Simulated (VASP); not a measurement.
Input of a VASP 6.6.1 run:

INCAR

```
ALGO = Normal
EDIFF = 1E-6
ENCUT = 600
GGA = PE
GGA_COMPAT = F
ISIF = 2
ISMEAR = -1
LASPH = T
LCHARG = T
LELF = T
LREAL = F
LVHAR = T
LWAVE = F
NBANDS = 60
NELM = 120
PREC = Accurate
SIGMA = 0.02
```

Contents of KPOINTS:

```
k-points
0
Gamma
  4 4 4
```

File POSCAR:

```
ZrO2
1.0
    5.2600000000      0.0000000000      0.0000000000
    0.0000000000      5.0680000000      0.0000000000
    0.0000000000      0.0000000000      5.0770000000
Zr O
4 8
Direct
    0.9689847511      0.7329413381      0.7535306271
    0.0310152489      0.2670586619      0.2535306271
    0.4689847511      0.2670586619      0.7535306271
    0.5310152489      0.7329413381      0.2535306271
    0.6314843327      0.9287076820      0.8894101916
    0.3685156673      0.0712923180      0.3894101916
    0.1314843327      0.0712923180      0.8894101916
    0.8685156673      0.9287076820      0.3894101916
    0.7671721535      0.4609681190      0.0010591813
    0.2328278465      0.5390318810      0.5010591813
    0.2671721535      0.5390318810      0.0010591813
    0.7328278465      0.4609681190      0.5010591813
```

Potentials or basis: VASP PAW PBE potentials, release 64 (Zr_sv, O).

Launch:

```sh
$ cat potpaw_PBE.64/Zr_sv/POTCAR potpaw_PBE.64/O/POTCAR > POTCAR
$ mpirun -np 1 vasp_std > vasp.out
```

Predict the pressure.

5.6 GPa.

Estimate the largest force.

0.021 eV/Å.

Predict the band gap on the k mesh.

3.90 eV (least direct gap 4.00 eV).

Forces on the atoms (eV/Å):
```
Zr   0.009 -0.018 -0.004
Zr  -0.009  0.018 -0.004
Zr   0.009  0.018 -0.004
Zr  -0.009 -0.018 -0.004
O    0.000 -0.015  0.008
O    0.000  0.015  0.008
O    0.000  0.015  0.008
O    0.000 -0.015  0.008
O   -0.004 -0.007 -0.004
O    0.004  0.007 -0.004
O   -0.004  0.007 -0.004
O    0.004 -0.007 -0.004
```

Caveat: the cell stands under pressure. PBE gaps usually lie below the measured ones, often by a third to a half.

Run time: the PBE single point behind this (12 atoms in its input) took 5 min of wall time on one MPI rank of virtual AMD Turin. The host was shared with other jobs.
